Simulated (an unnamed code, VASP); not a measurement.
# Two plane-wave programs on ZrF2

```
Zr F
1.0
     3.31689    0.00000    0.00000
     0.00000    3.31689    0.00000
     0.00000    0.00000    4.35949
Zr F
1 2
Direct
  0.50000 0.50000 0.09589
  0.00000 0.50000 0.26507
  0.50000 0.00000 0.26507
```

Alike in both runs: task relaxation of cell and atoms; functional PBE; k mesh 6 × 6 × 4; occupations gaussian, width 0.1 eV; no spin polarisation.

```csv
,VASP,unnamed code
version,VASP 6.6.1,unnamed code
potentials or method,"VASP PAW PBE potentials, release 64 (Zr_sv, F_h)","scalar-relativistic, plane waves, PAW"
plane-wave cutoff (eV),1350,420
valence electrons in the cell,26,26
```

VASP gave:

```
gap on the k mesh at the Fermi level, each at its own relaxed structure (eV)  : none
relaxed volume (Å³/atom)                                                      : 19.36
relaxed length of the cell vector where the two differ most in proportion (Å) : 3.291
```

**Question.** What did the unnamed code give for the same quantities?

**Answer.** gap on the k mesh at the Fermi level, each at its own relaxed structure (eV): none; relaxed volume (Å³/atom): 19.47; relaxed length of the cell vector where the two differ most in proportion (Å): 3.305.

A gap of «none» marks a metal or a gap that the smearing closes.

The k mesh is coarse, so the values compare programs but aren't converged. Noted on VASP's run: the volume moved by over 15 %.

Run times:

|  | VASP | unnamed code |
| --- | --- | --- |
| wall time | not given | 44 s |
| run on | 1 core | 1 thread |
| processor | Intel Xeon Platinum 8375C (Ice Lake) | AMD EPYC 7R43 (Zen 3) |
| launch command | `mpirun -np 1 vasp_std > vasp.out` | `dft run input.yaml --threads 1 --pin off --max-ram 2048MiB --backend cpu --events-out ev --progress --plain --runs-dir out` |

Each run was timed once on a shared host, so it is rough. The unnamed code's time covers its whole relaxation, of 19 steps. The unnamed code was a development build.
